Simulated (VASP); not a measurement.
# Al13Ga3As16 (P1) in VASP: single point with PBEsol

Aim: the single point of Al13Ga3As16 with PBEsol.

Everything below comes from runs of VASP 6.6.1. Logs are shortened: lines on timing, memory, paths and dates and some standing lists are left out, and cuts for length are marked.

## 1. The cell of the first run

The typed cell holds 64 atoms: a = 11.345 Å, b = 11.345 Å, c = 11.345 Å, α = 90.00°, β = 90.00°, γ = 90.00°.

## 2. Single point, PBEsol

Input file INCAR:

```
SYSTEM = Al13Ga3As16
PREC = Accurate
ENCUT = 500
EDIFF = 1E-6
ISMEAR = -1
SIGMA = 0.05
LREAL = Auto
LASPH = .True.
NELM = 120
ALGO = Normal
ISIF = 2
LWAVE = .False.
LCHARG = .False.
GGA = PS
ISYM = 0
NBANDS = 196
GGA_COMPAT = .False.
```

Input file KPOINTS:

```
Automatic mesh
0
Gamma
  1 1 1
  0.25 0.25 0.25
```

Input file POSCAR:

```
Al13Ga3As16
1.0
   11.3448433122      0.0000000000      0.0000000000
    0.0000000000     11.3448433122      0.0000000000
    0.0000000000      0.0000000000     11.3448433122
Al Ga As
26 6 32
Direct
    0.9998830000      0.0001060000      0.0001060000
    0.9998220000      0.0000300000      0.4998990000
    0.0003180000      0.4998350000      0.4996080000
    0.5000900000      0.9998500000      0.9998280000
    0.5002420000      0.0003130000      0.4997410000
    0.4998040000      0.4997460000      0.9999780000
    0.5001440000      0.5000610000      0.4997520000
    0.2494470000      0.2504990000      0.9996410000
    0.2498970000      0.2505240000      0.4998480000
    0.2496440000      0.7502760000      0.9996300000
    0.2498140000      0.7498810000      0.4997240000
    0.7496070000      0.2501010000      0.9998080000
    0.7496360000      0.2503550000      0.4996260000
    0.7498680000      0.7496260000      0.9999220000
    0.7500120000      0.7505120000      0.4995060000
    0.2502470000      0.0006150000      0.2497380000
    0.2499500000      0.0002920000      0.7498520000
    0.7499980000      0.0003050000      0.7499180000
    0.7500130000      0.4999740000      0.7500240000
    0.0001780000      0.2505520000      0.2493260000
    0.9996200000      0.2504640000      0.7495780000
    0.0000720000      0.7498600000      0.7499660000
    0.5000780000      0.2503830000      0.2494270000
    0.4996180000      0.2502400000      0.7498480000
    0.5003800000      0.7503490000      0.2493390000
    0.4999890000      0.7502000000      0.7494150000
    0.0002780000      0.5003300000      0.0005830000
    0.2504080000      0.5007940000      0.2500510000
    0.2502920000      0.5005580000      0.7503480000
    0.7509250000      0.0004710000      0.2502000000
    0.7510150000      0.5009630000      0.2499420000
    0.0002410000      0.7506480000      0.2498410000
    0.1249950000      0.1253140000      0.1247670000
    0.1250540000      0.1255530000      0.6248690000
    0.1250080000      0.6253150000      0.1251420000
    0.1251170000      0.6249790000      0.6249140000
    0.6252080000      0.1247020000      0.1250410000
    0.6249580000      0.1254630000      0.6250000000
    0.6250700000      0.6247750000      0.1248930000
    0.6253380000      0.6253850000      0.6247090000
    0.3745190000      0.3751620000      0.1247510000
    0.3749010000      0.3753930000      0.6249300000
    0.3749240000      0.8751600000      0.1248210000
    0.3750140000      0.8754130000      0.6246440000
    0.8747000000      0.3751880000      0.1245800000
    0.8748900000      0.3753740000      0.6245670000
    0.8747970000      0.8747850000      0.1247680000
    0.8750860000      0.8751730000      0.6250680000
    0.3754270000      0.1257000000      0.3751970000
    0.3750500000      0.1253700000      0.8752090000
    0.3757240000      0.6257580000      0.3750780000
    0.3753800000      0.6256120000      0.8752220000
    0.8755380000      0.1258580000      0.3752130000
    0.8751670000      0.1253990000      0.8751680000
    0.8758000000      0.6258610000      0.3749880000
    0.8752990000      0.6249090000      0.8751690000
    0.1253810000      0.3754370000      0.3744590000
    0.1246380000      0.3755400000      0.8745610000
    0.1253890000      0.8756280000      0.3750340000
    0.1247710000      0.8753460000      0.8748640000
    0.6253280000      0.3754690000      0.3743120000
    0.6247650000      0.3750510000      0.8748750000
    0.6252340000      0.8755500000      0.3745270000
    0.6251370000      0.8750030000      0.8748500000
```

Potentials or basis: VASP PAW PBE potentials, release 64 (Al, Ga_d, As).

Launch:

```
$ cat potpaw_PBE.64/Al/POTCAR potpaw_PBE.64/Ga_d/POTCAR potpaw_PBE.64/As/POTCAR > POTCAR
$ mpirun -np 1 vasp_std > vasp.out
```

OUTCAR:

```text
SYSTEM = Al13Ga3As16
   PREC = Accurate
   ENCUT = 500
   EDIFF = 1E-6
   ISMEAR = -1
   LREAL = Auto
   LASPH = .True.
   NELM = 120
   ISIF = 2
   GGA = PS
   ISYM = 0

 ion  position               nearest neighbor table
   1  1.000  0.000  0.000-  60 2.46  54 2.46  33 2.46  47 2.46
   2  1.000  0.000  0.500-  48 2.45  53 2.45  59 2.46  34 2.46
   3  0.000  0.500  0.500-  57 2.45  46 2.46  55 2.46  36 2.46
   4  0.500  1.000  1.000-  43 2.46  64 2.46  50 2.46  37 2.46
   5  0.500  0.000  0.500-  49 2.45  63 2.46  44 2.46  38 2.46
   6  0.500  0.500  1.000-  41 2.45  62 2.45  52 2.46  39 2.46
[... 56 lines left out ...]
  63  0.625  0.876  0.375-  15 2.45  30 2.46   5 2.46  25 2.46
  64  0.625  0.875  0.875-   4 2.46  18 2.46  14 2.46  26 2.46

IMPORTANT INFORMATION: All symmetrisations will be switched off!
NOSYMM: (Re-)initialisation of all symmetry stuff for point group C_1.

----------------------------------------------------------------------------------------

                                     Primitive cell

  volume of cell :    1460.1434

  direct lattice vectors                    reciprocal lattice vectors
    11.344843312  0.000000000  0.000000000     0.088145774  0.000000000  0.000000000
     0.000000000 11.344843312  0.000000000     0.000000000  0.088145774  0.000000000
     0.000000000  0.000000000 11.344843312     0.000000000  0.000000000  0.088145774

  length of vectors
    11.344843312 11.344843312 11.344843312     0.088145774  0.088145774  0.088145774

  position of ions in fractional coordinates (direct lattice)
     0.999883000  0.000106000  0.000106000
     0.999822000  0.000030000  0.499899000
     0.000318000  0.499835000  0.499608000
     0.500090000  0.999850000  0.999828000
     0.500242000  0.000313000  0.499741000
     0.499804000  0.499746000  0.999978000
[... 56 lines left out ...]
     0.625234000  0.875550000  0.374527000
     0.625137000  0.875003000  0.874850000

  ion indices of the primitive-cell ions
   primitive index   ion index
                 1           1
                 2           2
                 3           3
                 4           4
                 5           5
                 6           6
[... 56 lines left out ...]
                63          63
                64          64

----------------------------------------------------------------------------------------

 KPOINTS: Automatic mesh

Automatic generation of k-mesh.
 Grid dimensions read from file:
 generate k-points for:    1    1    1

 Generating k-lattice:

  Cartesian coordinates                     Fractional coordinates (reciprocal lattice)
     0.088145774  0.000000000  0.000000000     1.000000000  0.000000000  0.000000000
     0.000000000  0.088145774  0.000000000     0.000000000  1.000000000  0.000000000
     0.000000000  0.000000000  0.088145774     0.000000000  0.000000000  1.000000000

  Length of vectors
     0.088145774  0.088145774  0.088145774

  Shift w.r.t. Gamma in fractional coordinates (k-lattice)
     0.250000000  0.250000000  0.250000000

 Subroutine IBZKPT returns following result:
 ===========================================

 Found      4 irreducible k-points:

 Following reciprocal coordinates:
            Coordinates               Weight
  0.250000  0.250000  0.250000      2.000000
 -0.250000  0.250000  0.250000      2.000000
 -0.250000 -0.250000  0.250000      2.000000
  0.250000 -0.250000  0.250000      2.000000
   k-points           NKPTS =      4   k-points in BZ     NKDIM =      4   number of bands    NBANDS=    196
   number of dos      NEDOS =    301   number of ions     NIONS =     64
   total plane-waves  NPLWV = 592704
   dimension x,y,z NGX =    84 NGY =   84 NGZ =   84
   dimension x,y,z NGXF=   168 NGYF=  168 NGZF=  168
   ions per type =              26   6  32
   NGX,Y,Z   is equivalent  to a cutoff of  12.31, 12.31, 12.31 a.u.
   NGXF,Y,Z  is equivalent  to a cutoff of  24.62, 24.62, 24.62 a.u.
 SYSTEM =  Al13Ga3As16
   PREC   = accura    normal or accurate (medium, high low for compatibility)
   ISTART =      0    job   : 0-new  1-cont  2-samecut
   ICHARG =      2    charge: 1-file 2-atom 10-const
   ISPIN  =      1    spin polarized calculation?
   LNONCOLLINEAR =      F non collinear calculations
   LSORBIT =      F    spin-orbit coupling
   LASPH  =      T    aspherical Exc in radial PAW
   ENCUT  =  500.0 eV  36.75 Ry    6.06 a.u.  20.68 20.68 20.68*2*pi/ulx,y,z
   NELM   =    120;   NELMIN=  2; NELMDL= -5     # of ELM steps
   EDIFF  = 0.1E-05   stopping-criterion for ELM
   LREAL  =      T    real-space projection
   EDIFFG = 0.1E-04   stopping-criterion for IOM
   NSW    =      0    number of steps for IOM
   IBRION =     -1    ionic relax: 0-MD 1-quasi-New 2-CG
   NFREE  =      0    steps in history (QN), initial steepest desc. (CG)
   ISIF   =      2    stress and relaxation
   ISYM   =      0    0-nonsym 1-usesym 2-fastsym
   POTIM  = 0.5000    time-step for ionic-motion
   TEBEG  =    0.0;   TEEND  =   0.0 temperature during run
   PSTRESS=    0.0 pullay stress
   NELECT =     316.0000    total number of electrons
   NUPDOWN=      -1.0000    fix difference up-down
   EMIN   =  10.00;   EMAX   =-10.00  energy-range for DOS
   EFERMI =   0.00;   METHOD = LEGACY
   ISMEAR =    -1;   SIGMA  =   0.05  broadening in eV -4-tet -1-fermi 0-gaus
   EFERMI_NEDOS =   21; number of points for ismear=-14 and -15
   IALGO  =     38    algorithm
   IMIX   =      4    mixing-type and parameters
     AMIX     =   0.40;   BMIX     =  1.00
     AMIX_MAG =   1.60;   BMIX_MAG =  1.00
  volume/ion in A,a.u.               =      22.81       153.96
  Fermi-wavevector in a.u.,A,eV,Ry     =   0.982891  1.857395 13.144244  0.966075
  Thomas-Fermi vector in A             =   2.114008
   LORBIT       =      0    0 simple, 1 ext, 2 COOP (PROOUT), +10 PAW based schemes
   GGA     = PS    functional components
   LHFCALC =     F    Hartree Fock is set to
   AEXX    =    0.0000 exact exchange contribution
   IVDW    =     0    specifies the selected vdW correction
   LEPSILON=     F    determine dielectric tensor
   LRPA    =     F    only Hartree local field effects (RPA)
 non-spin polarized calculation
  energy-cutoff  :      500.00
  volume of cell :     1460.14
 maximum number of plane-waves:     37044
 NGX is ok and might be reduce to    84

 number of electron     316.0000139 magnetization

 Free energy of the ion-electron system (eV)
  ---------------------------------------------------
  ext. energy  EPLUGINS =         0.00000000
  ---------------------------------------------------
  free energy    TOTEN  =      -316.10687102 eV

  energy without entropy =     -316.10687096  energy(sigma->0) =     -316.10687099

 E-fermi :   4.5085     XC(G=0):  -9.2766

 val. band max:        3.5731600225   @ k =  -0.2500   0.2500   0.2500
 cond. band min:       5.4269322515   @ k =  -0.2500  -0.2500   0.2500
 fundamental gap:      1.8537722290
 Fermi energy:         4.5084601413

 k-point     1 :       0.2500    0.2500    0.2500
  band No.  band energies     occupation
      1     -10.7463      2.00000
      2     -10.7279      2.00000
      3     -10.7225      2.00000
      4     -10.7193      2.00000
      5     -10.7105      2.00000
      6     -10.7058      2.00000
[... 162 lines left out ...]
    169       6.3698      0.00000
    170       6.3898      0.00000

 k-point     2 :      -0.2500    0.2500    0.2500
  band No.  band energies     occupation
      1     -10.7463      2.00000
      2     -10.7279      2.00000
      3     -10.7226      2.00000
      4     -10.7193      2.00000
      5     -10.7105      2.00000
      6     -10.7058      2.00000
[... 162 lines left out ...]
    169       6.3704      0.00000
    170       6.4100      0.00000

 k-point     3 :      -0.2500   -0.2500    0.2500
  band No.  band energies     occupation
      1     -10.7463      2.00000
      2     -10.7279      2.00000
      3     -10.7226      2.00000
      4     -10.7193      2.00000
      5     -10.7105      2.00000
      6     -10.7058      2.00000
[... 162 lines left out ...]
    169       6.3750      0.00000
    170       6.3978      0.00000

 k-point     4 :       0.2500   -0.2500    0.2500
  band No.  band energies     occupation
      1     -10.7463      2.00000
      2     -10.7279      2.00000
      3     -10.7226      2.00000
      4     -10.7193      2.00000
      5     -10.7105      2.00000
      6     -10.7058      2.00000
[... 162 lines left out ...]
    169       6.3723      0.00000
    170       6.4007      0.00000
 [bands above 170 left out]

------------------------ aborting loop because EDIFF is reached ----------------------------------------

  FORCE on cell =-STRESS in cart. coord.  units (eV):
  Direction    XX          YY          ZZ          XY          YZ          ZX
  --------------------------------------------------------------------------------------
  -------------------------------------------------------------------------------------
  Total        2.6319189      2.5347947      2.6022692     -0.2313468     -0.1974070     -0.1838405
  in kB        2.8879361      2.7813643      2.8554023     -0.2538509     -0.2166096     -0.2017234
  external PRESSURE =       2.8415675 kB  Pullay stress =       0.0000000 kB

 VOLUME and BASIS-vectors are now :
 -----------------------------------------------------------------------------
  energy-cutoff  :      500.00
  volume of cell :     1460.14
      direct lattice vectors                 reciprocal lattice vectors
    11.344843312  0.000000000  0.000000000     0.088145774  0.000000000  0.000000000
     0.000000000 11.344843312  0.000000000     0.000000000  0.088145774  0.000000000
     0.000000000  0.000000000 11.344843312     0.000000000  0.000000000  0.088145774

 POSITION                                       TOTAL-FORCE (eV/Angst)
 -----------------------------------------------------------------------------------
     11.34352      0.00120      0.00120         0.003829      0.003955      0.010297
     11.34282      0.00034      5.67128         0.016057      0.013886      0.010898
      0.00361      5.67055      5.66797         0.017086      0.023416      0.003008
      5.67344     11.34314     11.34289         0.007049      0.007142      0.008314
      5.67517      0.00355      5.66948         0.008832      0.007069      0.004335
      5.67020      5.66954     11.34459         0.005143      0.012579      0.010447
[... 56 lines left out ...]
      7.09318      9.93298      4.24895         0.000912      0.001836      0.000103
      7.09208      9.92677      9.92504        -0.011926     -0.005439     -0.006013
 -----------------------------------------------------------------------------------
    total drift:                                0.014550      0.035523     -0.015075

  FREE ENERGIE OF THE ION-ELECTRON SYSTEM (eV)
  ---------------------------------------------------
  free  energy   TOTEN  =      -316.1068710152 eV

  energy  without entropy=     -316.1068709587  energy(sigma->0) =     -316.10687099
```

Wall time 68 min (1 thread of Intel Xeon 8259CL, shared host); peak memory 1.4 GiB.

What came out:

```
Free energy            : -316.1069 eV
Pressure               : 0.3 GPa
Largest force          : 0.041 eV/Å
Band gap on the k mesh : 1.85 eV
```

Forces in eV/Å, atoms in the order of the input:
```
Al   0.004  0.004  0.010
Al   0.016  0.014  0.011
Al   0.017  0.023  0.003
Al   0.007  0.007  0.008
Al   0.009  0.007  0.004
Al   0.005  0.013  0.010
Al   0.017  0.009  0.005
Al   0.010  0.007  0.002
Al   0.010  0.007 -0.002
Al   0.011  0.004  0.015
Al   0.015  0.009  0.018
Al   0.005 -0.003  0.008
Al   0.011  0.006  0.005
Al   0.008 -0.007  0.009
Al   0.012  0.013  0.003
Al   0.013  0.004  0.022
Al   0.013  0.013  0.010
Al   0.011  0.012  0.012
Al   0.008  0.018  0.006
Al   0.001  0.013  0.019
Al   0.009 -0.002  0.007
Al   0.010 -0.001  0.010
Al   0.014  0.000  0.020
Al   0.007  0.005  0.009
Al   0.007 -0.001  0.016
Al   0.004  0.010  0.009
Ga  -0.011 -0.012 -0.017
Ga  -0.006  0.005  0.002
Ga  -0.010 -0.001 -0.004
Ga  -0.002 -0.012 -0.002
Ga  -0.005 -0.012 -0.002
Ga   0.003 -0.008  0.001
As  -0.012 -0.011 -0.013
As  -0.015 -0.013 -0.010
As   0.005  0.001  0.004
As  -0.002  0.000  0.003
As  -0.001  0.016 -0.007
As  -0.009 -0.010 -0.014
As  -0.004  0.005 -0.002
As  -0.011 -0.016 -0.008
As  -0.001  0.005  0.000
As  -0.006  0.003  0.005
As  -0.007 -0.011 -0.010
As  -0.009 -0.013 -0.013
As   0.013  0.018  0.007
As  -0.014 -0.015 -0.017
As   0.013  0.026  0.019
As  -0.012 -0.018 -0.014
As  -0.015 -0.007 -0.018
As  -0.010 -0.007 -0.013
As  -0.026 -0.019 -0.025
As  -0.014 -0.020 -0.020
As  -0.019 -0.018 -0.027
As  -0.012 -0.005 -0.013
As  -0.014 -0.013 -0.005
As  -0.001  0.003  0.000
As  -0.005 -0.007 -0.003
As   0.011  0.016  0.018
As  -0.022 -0.022 -0.026
As  -0.006 -0.012 -0.010
As  -0.002  0.009 -0.002
As  -0.006 -0.009 -0.009
As   0.001  0.002  0.000
As  -0.012 -0.005 -0.006
```

Levels at points of the mesh, in eV from the valence-band top:
```tsv
k point	band 156	band 157	band 158	band 159	band 160	band 161
(0.25, 0.25, 0.25)	-0.35	-0.01	0.00	1.86	1.93	1.95
```

Caveat: the PAW data sets were made with another functional, which shifts forces and pressure a little; a shifted mesh leaves out Γ, where band edges can lie. A k mesh can miss the band edges.
